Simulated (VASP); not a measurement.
# TiSi18N24 (a cell with a defect) (Ti interstitial hop between voids) in VASP: single point with PBE

Aim: the single point of TiSi18N24 (a cell with a defect) (Ti interstitial hop between voids) with PBE.

All numbers are computed with VASP 6.6.1; they aren't measurements. Logs are shortened: lines on timing, memory, paths and dates and some standing lists are left out, and cuts for length are marked.

## 1. The cell of the first run

The cell holds a defect, 43 atoms: a = 7.663 Å, b = 7.663 Å, c = 8.778 Å, α = 90.00°, β = 90.00°, γ = 120.00°.

## 2. Single point, PBE

Input file INCAR:

```
PREC = Accurate
ENCUT = 520
EDIFF = 1E-6
ISMEAR = -1
SIGMA = 0.01
LREAL = Auto
LASPH = True
NELM = 100
ALGO = Normal
ISIF = 2
LWAVE = False
LCHARG = False
GGA = PE
NBANDS = 129
NELECT = 202.0
```

Input file KPOINTS:

```
Automatic mesh
0
Gamma
  1 1 1
  0.25 0.25 0.25
```

Input file POSCAR:

```
TiSi18N24
1.0
    7.6633883300      0.0000000000      0.0000000000
   -3.8316941700      6.6366889800      0.0000000000
    0.0000000000      0.0000000000      8.7784169900
Si N Ti
18 24 1
Direct
    0.2253576213      0.8247730181      0.2490695079
    0.4069853080      0.2319100691      0.0838030366
    0.8204116244      0.5895316191      0.0839915671
    0.1757765767      0.4064552382      0.2482489727
    0.5896488149      0.7653123440      0.2495512576
    0.7665853827      0.1713841048      0.0837355984
    0.2309890181      0.8274740637      0.5840166861
    0.4105831433      0.2374834808      0.4120552719
    0.8216842219      0.5881970681      0.4151993468
    0.1747297971      0.4208238488      0.5844632359
    0.5890774016      0.7599807698      0.5847209133
    0.7675416895      0.1706965632      0.4143587624
    0.2249818978      0.8247977292      0.9185331489
    0.4111706123      0.2372945312      0.7556084437
    0.8211647059      0.5886777295      0.7530120758
    0.1757393985      0.4063375590      0.9195366328
    0.5889992134      0.7645815580      0.9186445585
    0.7684811555      0.1703819485      0.7533956302
    0.3297051986      0.6680065939      0.2545105800
    0.6652250215      0.3293732773      0.0838889290
    0.9648498857      0.6636107272      0.2509124370
    0.2933145812      0.9698058805      0.0839160410
    0.6658967265      0.6968889176      0.0842924186
    0.3369390713      0.3079157402      0.2488822304
    0.0295572499      0.3271818231      0.0839469122
    0.6967834766      0.0265410961      0.2509280435
    0.3347470729      0.6746654866      0.5838050307
    0.6664592600      0.3281342559      0.4207958000
    0.9655313721      0.6745973803      0.5842452011
    0.2813407731      0.9728789490      0.4199515703
    0.6671247219      0.6956102680      0.4185564441
    0.3237733235      0.2982405844      0.5839931056
    0.0327387105      0.3177394641      0.4198129349
    0.7232702190      0.0257135750      0.5836496496
    0.3291638033      0.6678304518      0.9143047100
    0.6669367757      0.3278642417      0.7469011790
    0.9645245853      0.6643365409      0.9171354026
    0.2826121573      0.9729181252      0.7478626280
    0.6620854078      0.6907301237      0.7504194671
    0.3360482174      0.3067499481      0.9186112951
    0.0328189087      0.3193175100      0.7484548760
    0.6973615080      0.0261294450      0.9167988954
    0.0384699511      0.0383718449      0.5766847264
```

Potentials or basis: VASP PAW PBE potentials, release 64 (Si, N, Ti_sv).

Command:

```console
> cat potpaw_PBE.64/Si/POTCAR potpaw_PBE.64/N/POTCAR potpaw_PBE.64/Ti_sv/POTCAR > POTCAR
> mpirun -np 1 vasp_std > vasp.out
```

OUTCAR:

```text
PREC = Accurate
   ENCUT = 520
   EDIFF = 1E-6
   ISMEAR = -1
   LREAL = Auto
   LASPH = True
   NELM = 100
   ISIF = 2
   GGA = PE
   NELECT = 202.0

 ion  position               nearest neighbor table
   1  0.225  0.825  0.249-  22 1.74  21 1.75  19 1.75  30 1.80  13 2.90   7 2.94   4 3.03   5 3.05
                             9 3.06   3 3.06   2 3.07   8 3.09
   2  0.407  0.232  0.084-  20 1.73  40 1.74  24 1.74  22 1.74  14 2.88   8 2.88   3 2.98   6 3.01
                            16 3.06   4 3.06  13 3.07   1 3.07
   3  0.820  0.590  0.084-  20 1.74  23 1.75  37 1.75  21 1.75  15 2.91   9 2.91   2 2.98   6 3.02
                            13 3.06   1 3.06  17 3.07   5 3.07
   4  0.176  0.406  0.248-  25 1.74  24 1.74  19 1.75  33 1.79  16 2.89  10 2.95   5 2.98   1 3.03
                             8 3.05   2 3.06   6 3.08  12 3.09
   5  0.590  0.765  0.250-  23 1.74  26 1.74  19 1.74  31 1.78  17 2.90  11 2.94   4 2.98   1 3.05
                            12 3.06   6 3.07   3 3.07   9 3.09
   6  0.767  0.171  0.084-  20 1.73  42 1.75  26 1.75  25 1.76  18 2.90  12 2.90   2 3.01   3 3.02
                             5 3.07  17 3.07  16 3.08   4 3.08
   7  0.231  0.827  0.584-  27 1.71  38 1.74  30 1.74  29 1.77  43 2.68  10 2.92  13 2.94   1 2.94
                            11 3.04   9 3.11  15 3.11  14 3.11   8 3.12
   8  0.411  0.237  0.412-  24 1.72  28 1.72  30 1.76  32 1.80  43 2.86   2 2.88   9 2.95  14 3.02
                            12 3.02   4 3.05   1 3.09   7 3.12
   9  0.822  0.588  0.415-  21 1.73  28 1.74  31 1.75  29 1.77   3 2.91   8 2.95  15 2.97  12 3.01
                             1 3.06  11 3.08   5 3.09   7 3.11
  10  0.175  0.421  0.584-  27 1.70  41 1.74  33 1.74  32 1.81  43 2.57   7 2.92  11 2.93  16 2.94
                             4 2.95  18 3.10  12 3.11
  11  0.589  0.760  0.585-  27 1.72  39 1.73  31 1.74  34 1.76  10 2.93  17 2.93   5 2.94  43 3.01
                             7 3.04  15 3.07   9 3.08  18 3.11  12 3.12
  12  0.768  0.171  0.414-  26 1.72  28 1.73  33 1.76  34 1.78   6 2.90  18 2.98   9 3.01   8 3.02
                             5 3.06   4 3.09  10 3.11  11 3.12
  13  0.225  0.825  0.919-  22 1.74  37 1.74  35 1.75  38 1.80   1 2.90   7 2.94  16 3.04  17 3.05
                            15 3.06   3 3.06   2 3.07  14 3.09
  14  0.411  0.237  0.756-  40 1.72  36 1.72  38 1.76  32 1.80   2 2.88  43 2.93  15 2.94   8 3.02
                            18 3.03  16 3.06  13 3.09   7 3.11
  15  0.821  0.589  0.753-  37 1.73  36 1.74  39 1.75  29 1.77   3 2.91  14 2.94   9 2.97  18 3.02
                            13 3.06  11 3.07  17 3.08   7 3.11
  16  0.176  0.406  0.920-  25 1.74  40 1.74  35 1.74  41 1.78   4 2.89  10 2.94  17 2.98  13 3.04
                            14 3.06   2 3.06  18 3.08   6 3.08
  17  0.589  0.765  0.919-  23 1.74  35 1.74  42 1.74  39 1.77   5 2.90  11 2.93  16 2.98  13 3.05
                            18 3.06   6 3.07   3 3.07  15 3.08
  18  0.768  0.170  0.753-  42 1.72  36 1.73  41 1.76  34 1.78   6 2.90  12 2.98  15 3.02  14 3.03
                            17 3.06  16 3.08  10 3.10  11 3.11
  19  0.330  0.668  0.255-   5 1.74   1 1.75   4 1.75
  20  0.665  0.329  0.084-   2 1.73   6 1.73   3 1.74
  21  0.965  0.664  0.251-   9 1.73   1 1.75   3 1.75
  22  0.293  0.970  0.084-   1 1.74  13 1.74   2 1.74
  23  0.666  0.697  0.084-   5 1.74  17 1.74   3 1.75
  24  0.337  0.308  0.249-   8 1.72   4 1.74   2 1.74
  25  0.030  0.327  0.084-   4 1.74  16 1.74   6 1.76
  26  0.697  0.027  0.251-  12 1.72   5 1.74   6 1.75
  27  0.335  0.675  0.584-  10 1.70   7 1.71  11 1.72
  28  0.666  0.328  0.421-   8 1.72  12 1.73   9 1.74
  29  0.966  0.675  0.584-  15 1.77   9 1.77   7 1.77
  30  0.281  0.973  0.420-   7 1.74   8 1.76   1 1.80
  31  0.667  0.696  0.419-  11 1.74   9 1.75   5 1.78
  32  0.324  0.298  0.584-   8 1.80  14 1.80  10 1.81  43 2.10
  33  0.033  0.318  0.420-  10 1.74  12 1.76   4 1.79
  34  0.723  0.026  0.584-  11 1.76  12 1.78  18 1.78
  35  0.329  0.668  0.914-  17 1.74  16 1.74  13 1.75
  36  0.667  0.328  0.747-  14 1.72  18 1.73  15 1.74
  37  0.965  0.664  0.917-  15 1.73  13 1.74   3 1.75
  38  0.283  0.973  0.748-   7 1.74  14 1.76  13 1.80
  39  0.662  0.691  0.750-  11 1.73  15 1.75  17 1.77
  40  0.336  0.307  0.919-  14 1.72  16 1.74   2 1.74
  41  0.033  0.319  0.748-  10 1.74  18 1.76  16 1.78
  42  0.697  0.026  0.917-  18 1.72  17 1.74   6 1.75
  43  0.038  0.038  0.577-  32 2.10  10 2.57   7 2.68   8 2.86  14 2.93  11 3.01

  LATTYP: Found a hexagonal cell.
 ALAT       =     7.6633883300
 C/A-ratio  =     1.1455007383

  Lattice vectors:

 A1 = (   7.6633883300,   0.0000000000,   0.0000000000)
 A2 = (  -3.8316941700,   6.6366889800,   0.0000000000)
 A3 = (   0.0000000000,   0.0000000000,   8.7784169900)

Analysis of symmetry for initial positions (statically):
=====================================================================
 Subroutine PRICEL returns:
 Original cell was already a primitive cell.

 Routine SETGRP: Setting up the symmetry group for a
 hexagonal supercell.

 Subroutine GETGRP returns: Found  1 space group operations
 (whereof  1 operations were pure point group operations)
 out of a pool of 24 trial point group operations.

[... 131 lines left out ...]
 generate k-points for:    1    1    1

 Generating k-lattice:

  Cartesian coordinates                     Fractional coordinates (reciprocal lattice)
     0.130490582  0.075338772  0.000000000     1.000000000  0.000000000  0.000000000
     0.000000000  0.150677545  0.000000000     0.000000000  1.000000000  0.000000000
     0.000000000  0.000000000  0.113915755     0.000000000  0.000000000  1.000000000

  Length of vectors
     0.150677545  0.150677545  0.113915755

  Shift w.r.t. Gamma in fractional coordinates (k-lattice)
     0.250000000  0.250000000  0.250000000

 Subroutine IBZKPT returns following result:
 ===========================================

 Found      6 irreducible k-points:

 Following reciprocal coordinates:
            Coordinates               Weight
  0.250000  0.250000  0.250000      2.000000
 -0.250000  0.500000  0.250000      2.000000
  0.500000  0.250000  0.250000      2.000000
 -0.250000 -0.250000  0.250000      2.000000
  0.250000  0.500000  0.250000      2.000000
  0.500000 -0.250000  0.250000      2.000000
   k-points           NKPTS =      6   k-points in BZ     NKDIM =      6   number of bands    NBANDS=    129
   number of dos      NEDOS =    301   number of ions     NIONS =     43
   total plane-waves  NPLWV = 252000
   dimension x,y,z NGX =    60 NGY =   60 NGZ =   70
   dimension x,y,z NGXF=   120 NGYF=  120 NGZF=  140
   ions per type =              18  24   1
   NGX,Y,Z   is equivalent  to a cutoff of  13.02, 13.02, 13.26 a.u.
   NGXF,Y,Z  is equivalent  to a cutoff of  26.03, 26.03, 26.51 a.u.
 SYSTEM =  unknown system
   PREC   = accura    normal or accurate (medium, high low for compatibility)
   ISTART =      0    job   : 0-new  1-cont  2-samecut
   ICHARG =      2    charge: 1-file 2-atom 10-const
   ISPIN  =      1    spin polarized calculation?
   LNONCOLLINEAR =      F non collinear calculations
   LSORBIT =      F    spin-orbit coupling
   LASPH  =      T    aspherical Exc in radial PAW
   ENCUT  =  520.0 eV  38.22 Ry    6.18 a.u.  14.25 14.25 16.32*2*pi/ulx,y,z
   NELM   =    100;   NELMIN=  2; NELMDL= -5     # of ELM steps
   EDIFF  = 0.1E-05   stopping-criterion for ELM
   LREAL  =      T    real-space projection
   EDIFFG = 0.1E-04   stopping-criterion for IOM
   NSW    =      0    number of steps for IOM
   IBRION =     -1    ionic relax: 0-MD 1-quasi-New 2-CG
   NFREE  =      0    steps in history (QN), initial steepest desc. (CG)
   ISIF   =      2    stress and relaxation
   ISYM   =      2    0-nonsym 1-usesym 2-fastsym
   POTIM  = 0.5000    time-step for ionic-motion
   TEBEG  =    0.0;   TEEND  =   0.0 temperature during run
   PSTRESS=    0.0 pullay stress
   NELECT =     202.0000    total number of electrons
   NUPDOWN=      -1.0000    fix difference up-down
   EMIN   =  10.00;   EMAX   =-10.00  energy-range for DOS
   EFERMI =   0.00;   METHOD = LEGACY
   ISMEAR =    -1;   SIGMA  =   0.01  broadening in eV -4-tet -1-fermi 0-gaus
   EFERMI_NEDOS =   21; number of points for ismear=-14 and -15
   IALGO  =     38    algorithm
   IMIX   =      4    mixing-type and parameters
     AMIX     =   0.40;   BMIX     =  1.00
     AMIX_MAG =   1.60;   BMIX_MAG =  1.00
  volume/ion in A,a.u.               =      10.38        70.07
  Fermi-wavevector in a.u.,A,eV,Ry     =   1.256789  2.374987 21.490663  1.579519
  Thomas-Fermi vector in A             =   2.390480
   LORBIT       =      0    0 simple, 1 ext, 2 COOP (PROOUT), +10 PAW based schemes
   GGA     = PE    functional components
   LHFCALC =     F    Hartree Fock is set to
   AEXX    =    0.0000 exact exchange contribution
   IVDW    =     0    specifies the selected vdW correction
   LEPSILON=     F    determine dielectric tensor
   LRPA    =     F    only Hartree local field effects (RPA)
 non-spin polarized calculation
  energy-cutoff  :      520.00
  volume of cell :      446.47
 maximum number of plane-waves:     12026
 NGX is ok and might be reduce to    60
   NGX = 29   NGY = 29   NGZ = 33

 number of electron     202.0000000 magnetization

 Free energy of the ion-electron system (eV)
  ---------------------------------------------------
  ext. energy  EPLUGINS =         0.00000000
  ---------------------------------------------------
  free energy    TOTEN  =      -365.78519044 eV

  energy without entropy =     -365.77442433  energy(sigma->0) =     -365.77980739

 E-fermi :   9.2939     XC(G=0): -10.9225

 val. band max:        9.2835813145   @ k =   0.2500   0.2500   0.2500
 cond. band min:       9.3066215627   @ k =   0.5000   0.2500   0.2500
 fundamental gap:      0.0230402482
 Fermi energy:         9.2939282865

 k-point     1 :       0.2500    0.2500    0.2500
  band No.  band energies     occupation
      1     -48.7344      2.00000
      2     -25.6833      2.00000
      3     -24.8156      2.00000
      4     -24.6839      2.00000
      5     -10.7090      2.00000
      6     -10.2429      2.00000
[... 685 lines left out ...]
    112      12.3656      0.00000
    113      12.4418      0.00000
 [bands above 113 left out]

------------------------ aborting loop because EDIFF is reached ----------------------------------------

  FORCE on cell =-STRESS in cart. coord.  units (eV):
  Direction    XX          YY          ZZ          XY          YZ          ZX
  --------------------------------------------------------------------------------------
  -------------------------------------------------------------------------------------
  Total      -20.5623192    -15.3039100    -19.7303427      4.7954891     -0.2284262     -0.1704369
  in kB      -73.7894332    -54.9192352    -70.8038228     17.2089743     -0.8197247     -0.6116256
  external PRESSURE =     -66.5041637 kB  Pullay stress =       0.0000000 kB

 VOLUME and BASIS-vectors are now :
 -----------------------------------------------------------------------------
  energy-cutoff  :      520.00
  volume of cell :      446.47
      direct lattice vectors                 reciprocal lattice vectors
     7.663388330  0.000000000  0.000000000     0.130490582  0.075338772  0.000000000
    -3.831694170  6.636688980  0.000000000     0.000000000  0.150677545  0.000000000
     0.000000000  0.000000000  8.778416990     0.000000000  0.000000000  0.113915755

 POSITION                                       TOTAL-FORCE (eV/Angst)
 -----------------------------------------------------------------------------------
     -1.43327      5.47376      2.18644        -0.088425     -0.110043     -0.001680
      2.23028      1.53911      0.73566        -0.019301      0.082282     -0.013767
      4.02823      3.91254      0.73731         0.026684     -0.019754     -0.003595
     -0.21037      2.69752      2.17923        -0.027897      0.041915      0.007332
      1.58627      5.07914      2.19066         0.062872     -0.106455      0.045377
      5.21795      1.13742      0.73507         0.090347      0.103043     -0.006902
[... 35 lines left out ...]
      5.24403      0.17341      8.04804        -0.029425      0.085153      0.001943
      0.14778      0.25466      5.06238        -0.039236     -0.190901     -0.015619
 -----------------------------------------------------------------------------------
    total drift:                               -0.014773     -0.008389     -0.006781

  FREE ENERGIE OF THE ION-ELECTRON SYSTEM (eV)
  ---------------------------------------------------
  free  energy   TOTEN  =      -365.7851904430 eV

  energy  without entropy=     -365.7744243311  energy(sigma->0) =     -365.77980739
```

Run time: 9.6 min. Hardware: 1 thread of Intel Xeon 6975P-C (Granite Rapids), shared host; peak memory 0.66 GiB.

What came out:

```yaml
Free_energy: -365.7852 eV
Largest_force: 0.196 eV/Å
```

Forces in eV/Å, atoms in the order of the input:
```
Si  -0.088 -0.110 -0.002
Si  -0.019  0.082 -0.014
Si   0.027 -0.020 -0.004
Si  -0.028  0.042  0.007
Si   0.063 -0.106  0.045
Si   0.090  0.103 -0.007
Si  -0.059 -0.087  0.009
Si  -0.048  0.094  0.061
Si  -0.010 -0.023 -0.021
Si   0.050  0.123 -0.029
Si   0.046 -0.078 -0.008
Si   0.048  0.082 -0.003
Si  -0.079 -0.106  0.015
Si  -0.039  0.107 -0.070
Si  -0.011 -0.045  0.020
Si  -0.017  0.035  0.018
Si   0.050 -0.099 -0.011
Si   0.023  0.088 -0.005
N   -0.039 -0.021 -0.007
N    0.027  0.016 -0.003
N    0.100  0.095  0.001
N    0.026 -0.074  0.006
N   -0.028  0.012 -0.009
N    0.011 -0.027  0.012
N   -0.083 -0.099  0.010
N   -0.019  0.105  0.008
N   -0.089 -0.080 -0.002
N    0.025  0.002 -0.011
N    0.087  0.143 -0.014
N    0.052 -0.056 -0.006
N   -0.033  0.039 -0.050
N    0.123  0.045  0.014
N   -0.080 -0.087  0.012
N   -0.064  0.082  0.022
N   -0.039 -0.010 -0.004
N    0.039  0.011  0.024
N    0.100  0.089  0.004
N    0.054 -0.072 -0.012
N   -0.020  0.040  0.031
N    0.006 -0.032  0.014
N   -0.086 -0.098 -0.031
N   -0.029  0.085  0.002
Ti  -0.039 -0.191 -0.016
```

Levels at points of the mesh, in eV from the Fermi level:
| k point | band 99 | band 100 | band 101 | band 102 | band 103 | band 104 |
| --- | --- | --- | --- | --- | --- | --- |
| (0.25, 0.25, 0.25) | -2.77 | -2.66 | -0.01 | 0.07 | 0.44 | 0.70 |

Caveat: the k points lie up to 0.95 Å⁻¹ apart; the cell carries a net charge on a neutralising background, which shifts energy and pressure; the cell is charged against a uniform background, so pressure and absolute levels hang on convention.
